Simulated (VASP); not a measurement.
# NdGaO2 (P6/mmm) in VASP: single point with PBE

Aim: the single point of NdGaO2 with PBE.

Everything below comes from runs of VASP 6.6.1. Logs are shortened: lines on timing, memory, paths and dates and some standing lists are left out, and cuts for length are marked.

## Step 1: The cell of the first run

The structure is hexagonal, space group P6/mmm (No. 191). The conventional cell has a = 3.816 Å, b = 3.816 Å, c = 5.720 Å, α = 90.00°, β = 90.00°, γ = 120.00°. Nd (site symmetry 6/mmm) has 2 Ga at 2.86 Å and 12 O at 3.61 Å and 6 Nd at 3.82 Å within 3.9 Å. Within 2.9 Å of Ga (site symmetry 6/mmm) lie 6 O at 2.20 Å and 2 Nd at 2.86 Å. Within 2.9 Å of O (site symmetry -6m2) lie 3 O at 2.20 Å and 3 Ga at 2.20 Å.

## Step 2: Single point, PBE

Contents of POSCAR:

```
NdGaO2
1.0
    3.8160689391      0.0000000000      0.0000000000
   -1.9080344695      3.3048126438      0.0000000000
    0.0000000000      0.0000000000      5.7195221003
Nd Ga O
1 1 2
Direct
    0.0000000000      0.0000000000      0.5000000000
    0.0000000000      0.0000000000      0.0000000000
    0.3333333333      0.6666666667      0.0000000000
    0.6666666667      0.3333333333      0.0000000000
```

Contents of INCAR.step1:

```
PREC = Accurate
ENCUT = 520
EDIFF = 1E-6
ISMEAR = 0
SIGMA = 0.1
LREAL = False
LASPH = True
NELM = 200
ALGO = Normal
ISIF = 2
LWAVE = False
LCHARG = True
LMAXMIX = 6
GGA = PE
NBANDS = 26
GGA_COMPAT = False
NEDOS = 2001
LORBIT = 11
```

Contents of KPOINTS.step1:

```
regular mesh
0
Gamma
  12 12 8
```

Contents of INCAR.step2:

```
PREC = Accurate
ENCUT = 520
EDIFF = 1E-6
ISMEAR = -5
SIGMA = 0.1
LREAL = False
LASPH = True
NELM = 200
ALGO = Normal
ISIF = 2
LWAVE = False
LCHARG = False
LMAXMIX = 6
GGA = PE
LORBIT = 11
NBANDS = 26
NEDOS = 1001
ICHARG = 11
GGA_COMPAT = False
```

Contents of KPOINTS.step2:

```
regular mesh
0
Gamma
  18 18 12
```

Potentials or basis: VASP PAW PBE potentials, release 64 (Nd_3, Ga_d, O), 4f in core.

Run with:

```sh
cat potpaw_PBE.64/Nd_3/POTCAR potpaw_PBE.64/Ga_d/POTCAR potpaw_PBE.64/O/POTCAR > POTCAR
cp INCAR.step1 INCAR
cp KPOINTS.step1 KPOINTS
mpirun -np 1 vasp_std > vasp.out
cp INCAR.step2 INCAR
cp KPOINTS.step2 KPOINTS
mpirun -np 1 vasp_std > vasp.out
```

OUTCAR:

```text
PREC = Accurate
   ENCUT = 520
   EDIFF = 1E-6
   ISMEAR = -5
   LREAL = False
   LASPH = True
   NELM = 200
   ISIF = 2
   GGA = PE
   LORBIT = 11
   ICHARG = 11

 ion  position               nearest neighbor table
   1  0.000  0.000  0.500-   2 2.86   2 2.86
   2  0.000  0.000  0.000-   3 2.20   4 2.20   3 2.20   4 2.20   4 2.20   3 2.20   1 2.86   1 2.86

   3  0.333  0.667  0.000-   2 2.20   2 2.20   2 2.20
   4  0.667  0.333  0.000-   2 2.20   2 2.20   2 2.20

  LATTYP: Found a hexagonal cell.
 ALAT       =     3.8160689391
 C/A-ratio  =     1.4987994692

  Lattice vectors:

 A1 = (   3.8160689391,   0.0000000000,   0.0000000000)
 A2 = (  -1.9080344695,   3.3048126438,   0.0000000000)
 A3 = (   0.0000000000,   0.0000000000,   5.7195221003)

Analysis of symmetry for initial positions (statically):
=====================================================================
 Subroutine PRICEL returns:
 Original cell was already a primitive cell.

 Routine SETGRP: Setting up the symmetry group for a
 hexagonal supercell.

 Subroutine GETGRP returns: Found 24 space group operations
 (whereof 24 operations were pure point group operations)
 out of a pool of 24 trial point group operations.

The static configuration has the point symmetry D_6h.

Analysis of symmetry for dynamics (positions and initial velocities):
=====================================================================
 Subroutine PRICEL returns:
 Original cell was already a primitive cell.

 Routine SETGRP: Setting up the symmetry group for a
 hexagonal supercell.

 Subroutine GETGRP returns: Found 24 space group operations
 (whereof 24 operations were pure point group operations)
 out of a pool of 24 trial point group operations.

The dynamic configuration has the point symmetry D_6h.

 Subroutine INISYM returns: Found 24 space group operations
 (whereof 24 operations are pure point group operations),
 and found     1 'primitive' translations

----------------------------------------------------------------------------------------

                                     Primitive cell

  volume of cell :      72.1311

  direct lattice vectors                    reciprocal lattice vectors
     3.816068939  0.000000000  0.000000000     0.262049773  0.151294507  0.000000000
    -1.908034469  3.304812644  0.000000000     0.000000000  0.302589014  0.000000000
[... 99 lines left out ...]
   POTIM  = 0.5000    time-step for ionic-motion
   TEBEG  =    0.0;   TEEND  =   0.0 temperature during run
   PSTRESS=    0.0 pullay stress
   NELECT =      36.0000    total number of electrons
   NUPDOWN=      -1.0000    fix difference up-down
   EMIN   =  10.00;   EMAX   =-10.00  energy-range for DOS
   EFERMI =   0.00;   METHOD = LEGACY
   ISMEAR =    -5;   SIGMA  =   0.10  broadening in eV -4-tet -1-fermi 0-gaus
   EFERMI_NEDOS =   21; number of points for ismear=-14 and -15
   IALGO  =     38    algorithm
   IMIX   =      4    mixing-type and parameters
     AMIX     =   0.40;   BMIX     =  1.00
     AMIX_MAG =   1.60;   BMIX_MAG =  1.00
  volume/ion in A,a.u.               =      18.03       121.69
  Fermi-wavevector in a.u.,A,eV,Ry     =   1.298578  2.453957 22.943573  1.686305
  Thomas-Fermi vector in A             =   2.429897
   LORBIT       =     11    0 simple, 1 ext, 2 COOP (PROOUT), +10 PAW based schemes
   GGA     = PE    functional components
   LHFCALC =     F    Hartree Fock is set to
   AEXX    =    0.0000 exact exchange contribution
   IVDW    =     0    specifies the selected vdW correction
   LEPSILON=     F    determine dielectric tensor
   LRPA    =     F    only Hartree local field effects (RPA)
 non-spin polarized calculation
 Fermi weights with tetrahedron method with Bloechl corrections
  energy-cutoff  :      520.00
  volume of cell :       72.13
 maximum number of plane-waves:      1989

 number of electron      36.0000001 magnetization

 Free energy of the ion-electron system (eV)
  ---------------------------------------------------
  ext. energy  EPLUGINS =         0.00000000
  ---------------------------------------------------
  free energy    TOTEN  =       -17.25844055 eV

  energy without entropy =      -17.25844055  energy(sigma->0) =      -17.25844055

 E-fermi :   3.7492     XC(G=0): -10.1143

 val. band max:        3.7799135853   @ k =   0.1667   0.0000   0.5000
 cond. band min:       3.7410526004   @ k =   0.3333   0.1111   0.3333
 fundamental gap:     -0.0388609850
 Fermi energy:         3.7491678829

 k-point     1 :       0.0000    0.0000    0.0000
  band No.  band energies     occupation
      1     -34.9647      2.00000
      2     -16.1826      2.00000
      3     -15.7803      2.00000
      4     -15.7803      2.00000
      5     -15.6578      2.00000
      6     -12.0285      2.00000
[... 685 lines left out ...]
     25       9.4431      0.00000
     26      11.6711      0.00000

 [... further k-points ...]

------------------------ aborting loop because EDIFF is reached ----------------------------------------

  FORCE on cell =-STRESS in cart. coord.  units (eV):
  Direction    XX          YY          ZZ          XY          YZ          ZX
  --------------------------------------------------------------------------------------
  -------------------------------------------------------------------------------------
  Total        0.2675202      0.2675202      0.5096986      0.0000000     -0.0000000      0.0000000
  in kB        5.9421611      5.9421611     11.3214286      0.0000000     -0.0000000      0.0000000
  external PRESSURE =       7.7352503 kB  Pullay stress =       0.0000000 kB

 VOLUME and BASIS-vectors are now :
 -----------------------------------------------------------------------------
  energy-cutoff  :      520.00
  volume of cell :       72.13
      direct lattice vectors                 reciprocal lattice vectors
     3.816068939  0.000000000  0.000000000     0.262049773  0.151294507  0.000000000
    -1.908034469  3.304812644  0.000000000     0.000000000  0.302589014  0.000000000
     0.000000000  0.000000000  5.719522100     0.000000000  0.000000000  0.174839782

 POSITION                                       TOTAL-FORCE (eV/Angst)
 -----------------------------------------------------------------------------------
      0.00000      0.00000      2.85976         0.000000      0.000000      0.000000
      0.00000      0.00000      0.00000         0.000000      0.000000      0.000000
     -0.00000      2.20321      0.00000        -0.000000      0.000000      0.000000
      1.90803      1.10160      0.00000        -0.000000     -0.000000     -0.000000
 -----------------------------------------------------------------------------------
    total drift:                                0.000000     -0.000000     -0.000000

  FREE ENERGIE OF THE ION-ELECTRON SYSTEM (eV)
  ---------------------------------------------------
  free  energy   TOTEN  =       -17.2584405460 eV

  energy  without entropy=      -17.2584405460  energy(sigma->0) =      -17.25844055

 total charge

# of ion       s       p       d       tot
------------------------------------------
    1        2.127   5.765   0.935   8.828
    2        0.839   0.599  10.064  11.501
    3        1.622   3.211   0.000   4.833
    4        1.622   3.211   0.000   4.833
--------------------------------------------------
tot          6.210  12.786  10.999  29.995
```

Wall time 4.8 min (1 thread of Intel Xeon Platinum 8375C at 2.90GHz (Ice Lake), shared host); peak memory 0.56 GiB.

Results:

* Valence electrons inside the program's atomic spheres: Nd 8.83; Ga 11.50; O 4.83

Levels at points of the mesh, in eV from the Fermi level:
| k point | band 14 | band 15 | band 16 | band 17 | band 18 | band 19 | band 20 | band 21 | band 22 | band 23 |
| --- | --- | --- | --- | --- | --- | --- | --- | --- | --- | --- |
| (0.00, 0.00, 0.00) | -4.18 | -3.26 | -2.29 | -2.29 | -2.14 | -1.17 | 1.37 | 1.37 | 3.06 | 3.06 |
| (0.50, 0.00, 0.00) | -3.59 | -2.43 | -1.53 | -1.08 | -0.06 | 0.32 | 1.48 | 2.35 | 2.62 | 2.91 |
| (0.00, 0.00, 0.50) | -4.16 | -2.38 | -2.38 | -1.74 | -1.69 | -1.19 | 0.89 | 1.29 | 1.29 | 3.18 |
| (0.50, 0.00, 0.50) | -3.28 | -3.04 | -1.66 | -0.83 | -0.08 | -0.05 | 0.43 | 1.92 | 2.57 | 3.46 |

Caveat: spin-orbit coupling is left out, which moves the levels of the heavy elements; the 4f electrons are frozen in the core, so they carry no moment and show no levels; the run has no spin polarisation.
